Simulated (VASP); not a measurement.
# Ba (Cmmm) in VASP: notebook, part 2 of 2

VASP 6.6.1. Earlier steps stand in the parts before.

## 3. Single point, PBEsol (59.93 Å³/atom)

This run uses another cell than the first one, of 59.93 Å³/atom.

File INCAR:

```
SYSTEM = Ba
ALGO     = Fast           ! electronic algorithm
EDIFF    = 1E-6           ! SCF threshold, eV
ENCUT    = 520            ! plane-wave cutoff, eV
GGA      = PS             ! functional
ISIF     = 2              ! what is computed and relaxed
ISMEAR   = 0              ! smearing method
LASPH    = .True.         ! aspherical terms in the spheres
LCHARG   = .True.         ! write CHGCAR
LELF     = .True.         ! ELF
LREAL    = .False.        ! projectors in reciprocal space
LVHAR    = .True.       
LWAVE    = .False.        ! write WAVECAR
NBANDS   = 11             ! bands
NELM     = 60             ! most SCF steps
PREC     = Accurate       ! precision mode
SIGMA    = 0.1            ! smearing width, eV
```

File KPOINTS:

```
k-points
0
Gamma
  12 12 12
  0 0 0
```

File POSCAR:

```
Ba
1.0
    2.1065583118     -3.6548993007      0.0000000000
    2.1065583118      3.6548993007      0.0000000000
    0.0000000000      0.0000000000      3.8918448962
Ba
1
Direct
    0.0000000000      0.0000000000      0.0000000000
```

Potentials or basis: VASP PAW PBE potentials, release 64 (Ba_sv).

Launch:

```sh
cat potpaw_PBE.64/Ba_sv/POTCAR > POTCAR
mpirun -np 1 vasp_std > vasp.out
```

OUTCAR:

```text
SYSTEM = Ba
   EDIFF = 1E-6
   ENCUT = 520
   GGA = PS
   ISIF = 2
   ISMEAR = 0
   LASPH = .True.
   LREAL = .False.
   NELM = 60
   PREC = Accurate

 ion  position               nearest neighbor table
   1  0.000  0.000  0.000-

  LATTYP: Found a base centered orthorhombic cell.
 ALAT       =     4.2131166236
 B/A-ratio  =     1.7350097931
 C/A-ratio  =     0.9237448767

  Lattice vectors:

 A1 = (   2.1065583118,  -3.6548993007,   0.0000000000)
 A2 = (   2.1065583118,   3.6548993007,   0.0000000000)
 A3 = (   0.0000000000,   0.0000000000,   3.8918448962)

Analysis of symmetry for initial positions (statically):
=====================================================================
 Subroutine PRICEL returns:
 Original cell was already a primitive cell.

 Routine SETGRP: Setting up the symmetry group for a
 base centered orthorhombic supercell.

 Subroutine GETGRP returns: Found  8 space group operations
 (whereof  8 operations were pure point group operations)
 out of a pool of  8 trial point group operations.

The static configuration has the point symmetry D_2h.
[... 159 lines left out ...]

 E-fermi :   1.7377     XC(G=0):  -7.6622

 val. band max:        1.7262066331   @ k =   0.4167   0.3333   0.0833
 cond. band min:       1.7532402914   @ k =   0.4167   0.4167   0.2500
 fundamental gap:      0.0270336583
 Fermi energy:         1.7377437249

 k-point     1 :       0.0000    0.0000    0.0000
  band No.  band energies     occupation
      1     -27.2917      2.00000
      2     -12.1576      2.00000
      3     -12.1564      2.00000
      4     -12.0832      2.00000
      5      -1.0288      2.00000
      6       1.7672      0.67702
      7       3.4510      0.00000
      8       3.4712      0.00000
      9       6.7960      0.00000
     10       6.8001      0.00000
     11       7.9345      0.00000
[... 309 lines left out ...]
 k-point    24 :      -0.4167    0.1667    0.0000
  band No.  band energies     occupation
      1     -27.2449      2.00000
      2     -12.6163      2.00000
      3     -12.3370      2.00000
      4     -12.0270      2.00000
      5       0.7745      2.00000
      6       2.0217      0.00006
      7       2.5138      0.00000
      8       5.0141      0.00000
      9       5.6506      0.00000
     10       6.0914      0.00000
     11       8.0443      0.00000

 [... further k-points ...]
[... 5 lines left out ...]
  --------------------------------------------------------------------------------------
  -------------------------------------------------------------------------------------
  Total       -0.1404108     -0.1509135     -0.1052752     -0.0000000      0.0000000      0.0000000
  in kB       -3.7538483     -4.0346363     -2.8145063     -0.0000000      0.0000000      0.0000000
  external PRESSURE =      -3.5343303 kB  Pullay stress =       0.0000000 kB

 VOLUME and BASIS-vectors are now :
 -----------------------------------------------------------------------------
  energy-cutoff  :      520.00
  volume of cell :       59.93
      direct lattice vectors                 reciprocal lattice vectors
     2.106558312 -3.654899301  0.000000000     0.237353980 -0.136802675  0.000000000
     2.106558312  3.654899301  0.000000000     0.237353980  0.136802675  0.000000000
     0.000000000  0.000000000  3.891844896     0.000000000  0.000000000  0.256947547

 POSITION                                       TOTAL-FORCE (eV/Angst)
 -----------------------------------------------------------------------------------
      0.00000      0.00000      0.00000         0.000000      0.000000      0.000000
 -----------------------------------------------------------------------------------
    total drift:                                0.000000     -0.000000     -0.000000

  FREE ENERGIE OF THE ION-ELECTRON SYSTEM (eV)
  ---------------------------------------------------
  free  energy   TOTEN  =        -1.9745196365 eV

  energy  without entropy=       -1.9688856650  energy(sigma->0) =       -1.97170265
```

OSZICAR:

```text
N       E                     dE             d eps       ncg     rms          rms(c)
DAV:   1     0.544787779883E+02    0.54479E+02   -0.42356E+03  6622   0.751E+02
DAV:   2     0.744756081844E+00   -0.53734E+02   -0.52298E+02  7901   0.137E+02
DAV:   3    -0.190014951298E+01   -0.26449E+01   -0.26263E+01  8703   0.313E+01
DAV:   4    -0.197614874350E+01   -0.75999E-01   -0.75847E-01  8249   0.487E+00
DAV:   5    -0.197869783872E+01   -0.25491E-02   -0.25487E-02  9290   0.724E-01    0.182E+00
RMM:   6    -0.197559427778E+01    0.31036E-02   -0.44952E-03  7366   0.619E-01    0.109E+00
RMM:   7    -0.197416143248E+01    0.14328E-02   -0.12769E-02  8273   0.980E-01    0.579E-02
RMM:   8    -0.197447959923E+01   -0.31817E-03   -0.18494E-03  9694   0.245E-01    0.225E-02
RMM:   9    -0.197451443815E+01   -0.34839E-04   -0.24117E-04  9999   0.737E-02    0.147E-02
RMM:  10    -0.197451865600E+01   -0.42179E-05   -0.38469E-05 10101   0.375E-02    0.751E-03
RMM:  11    -0.197451959633E+01   -0.94033E-06   -0.11377E-05  9487   0.148E-02    0.407E-03
RMM:  12    -0.197451963648E+01   -0.40148E-07   -0.18769E-06  6661   0.821E-03
   1 F= -.19745196E+01 E0= -.19717027E+01  d E =-.563397E-02
```

stdout:

```text
POSCAR found type information on POSCAR Ba
 POSCAR found :  1 types and       1 ions
 scaLAPACK will be used
 -----------------------------------------------------------------------------
|                                                                             |
|                                                                             |
|     You enforced a specific xc type in the INCAR file but a different       |
|     I HOPE YOU KNOW WHAT YOU ARE DOING!                                     |
|                                                                             |
 -----------------------------------------------------------------------------

 LDA part: xc-table for (Slater+PW92), standard interpolation
 POSCAR, INCAR and KPOINTS ok, starting setup
 FFT: planning ... GRIDC
 FFT: planning ... GRID_SOFT
 FFT: planning ... GRID
 WAVECAR not read
 entering main loop
```

Run time: 3.7 min. Hardware: 1 thread of Intel Xeon 8259CL, shared host; peak memory 0.32 GiB.

Results:

| Item | Value |
| --- | --- |
| Free energy | -1.9745 eV |
| Pressure | -0.4 GPa |
| Band gap on the k mesh | zero (bands 5 and 6 overlap by 0.62 eV) |

Stress tensor (GPa, compression positive):
```
-0.38  0.00  0.00
 0.00 -0.40  0.00
 0.00  0.00 -0.28
```

Levels at points of the mesh, in eV from the Fermi level:
| k point | band 1 | band 2 | band 3 | band 4 | band 5 | band 6 | band 7 | band 8 | band 9 | band 10 |
| --- | --- | --- | --- | --- | --- | --- | --- | --- | --- | --- |
| (0.00, 0.00, 0.00) | -29.03 | -13.90 | -13.89 | -13.82 | -2.77 | 0.03 | 1.71 | 1.73 | 5.06 | 5.06 |
| (0.50, 0.00, 0.00) | -28.97 | -14.50 | -14.04 | -13.75 | -1.01 | 0.40 | 1.13 | 2.90 | 4.58 | 5.08 |
| (0.50, 0.50, 0.00) | -28.97 | -14.50 | -14.03 | -13.75 | -1.01 | 0.40 | 1.13 | 2.90 | 4.59 | 5.07 |
| (0.00, 0.00, 0.50) | -28.96 | -14.63 | -13.82 | -13.82 | -0.88 | 0.75 | 2.30 | 2.32 | 2.76 | 2.76 |
| (0.50, 0.00, 0.50) | -28.91 | -14.51 | -14.38 | -13.95 | -0.92 | 0.14 | 1.92 | 3.49 | 3.88 | 5.36 |
| (0.50, 0.50, 0.50) | -28.91 | -14.52 | -14.38 | -13.95 | -0.92 | 0.14 | 1.93 | 3.49 | 3.87 | 5.36 |

Caveat: the PAW data sets were made with another functional, which shifts forces and pressure a little; spin-orbit coupling is left out, which moves the levels of the heavy elements.

## 4. Relaxation of shape and atoms at fixed volume, PBEsol (53.14 Å³/atom)

This run uses another cell than the first one, of 53.14 Å³/atom.

File INCAR:

```
SYSTEM = Ba
PREC = Accurate
ENCUT = 600
EDIFF = 1E-6
ISMEAR = 0
SIGMA = 0.1
LREAL = .FALSE.
LASPH = .TRUE.
NELM = 60
ALGO = Fast
ISIF = 4
LWAVE = .FALSE.
LCHARG = .FALSE.
GGA = PS
IBRION = 2
NSW = 50
EDIFFG = -0.01
```

File KPOINTS:

```
Automatic mesh
0
G
  12 12 12
  0 0 0
```

File POSCAR:

```
Ba
1.0
    2.0238616209     -3.5114197321      0.0000000000
    2.0238616209      3.5114197321      0.0000000000
    0.0000000000      0.0000000000      3.7390636070
Ba
1
Direct
    0.0000000000      0.0000000000      0.0000000000
```

Launch:

```sh
cat potpaw_PBE.64/Ba_sv/POTCAR > POTCAR
mpirun -np 1 vasp_std > vasp.out
```

Run time: 4.2 min. Hardware: 1 thread of Intel Xeon 8259CL, shared host; peak memory 0.33 GiB.

It converged, with:

```yaml
Free_energy: -1.9682 eV
Energy_gained_by_relaxing: 0.1 meV/atom
Ionic_steps: 3
Pressure_after_relaxing: 0.7 GPa
Band_gap_on_the_k_mesh: zero (bands 5 and 6 overlap by 0.88 eV)
```

Final structure:
```
Ba
1.0
     2.02182   -3.50507    0.00000
     2.02182    3.50507    0.00000
     0.00000    0.00000    3.74961
Ba
1
Direct
  0.00000 0.00000 0.00000
```

Levels at points of the mesh, in eV from the Fermi level:
| k point | band 3 | band 4 | band 5 | band 6 | band 7 | band 8 |
| --- | --- | --- | --- | --- | --- | --- |
| (0.00, 0.00, 0.00) | -13.64 | -13.56 | -2.80 | -0.06 | 1.83 | 1.84 |
| (0.50, 0.00, 0.00) | -13.84 | -13.46 | -1.10 | 0.44 | 1.53 | 3.12 |
| (0.50, 0.50, 0.00) | -13.84 | -13.46 | -1.10 | 0.44 | 1.52 | 3.12 |
| (0.00, 0.00, 0.50) | -13.53 | -13.53 | -0.80 | 1.02 | 2.49 | 2.50 |
| (0.50, 0.00, 0.50) | -14.34 | -13.72 | -1.15 | 0.09 | 2.06 | 3.86 |
| (0.50, 0.50, 0.50) | -14.34 | -13.72 | -1.15 | 0.09 | 2.07 | 3.86 |

Caveat: the PAW data sets were made with another functional, which shifts forces and pressure a little; spin-orbit coupling is left out, which moves the levels of the heavy elements.

## 5. The runs side by side

```tsv
task	cell	cutoff (eV)	gap on the mesh (eV)	pressure (GPa)
single point	a = 4.178, b = 4.178, c = 3.855 Å, angles 90.0, 90.0, 120.1°, 1 atom	520	none	-0.1
single point	a = 4.219, b = 4.219, c = 3.892 Å, angles 90.0, 90.0, 120.1°, 1 atom	520	none	-0.4
relaxation of shape and atoms at fixed volume	relaxed from a = 4.053, b = 4.053, c = 3.739 Å, angles 90.0, 90.0, 120.1°, 1 atom	600	none	0.7
```

Alike in all rows: level PBEsol; potentials or basis VASP PAW PBE potentials, release 64 (Ba_sv); no spin polarisation; k mesh 12 × 12 × 12; smearing gaussian 0.1 eV.

Caveats: the PAW data sets were made with another functional, which shifts forces and pressure a little; spin-orbit coupling is left out, which moves the levels of the heavy elements.

Total energies depend on the potentials used, so only differences within one code and one set of settings carry meaning.

The gap in the log of VASP goes by the Fermi energy; the results here count the filled bands.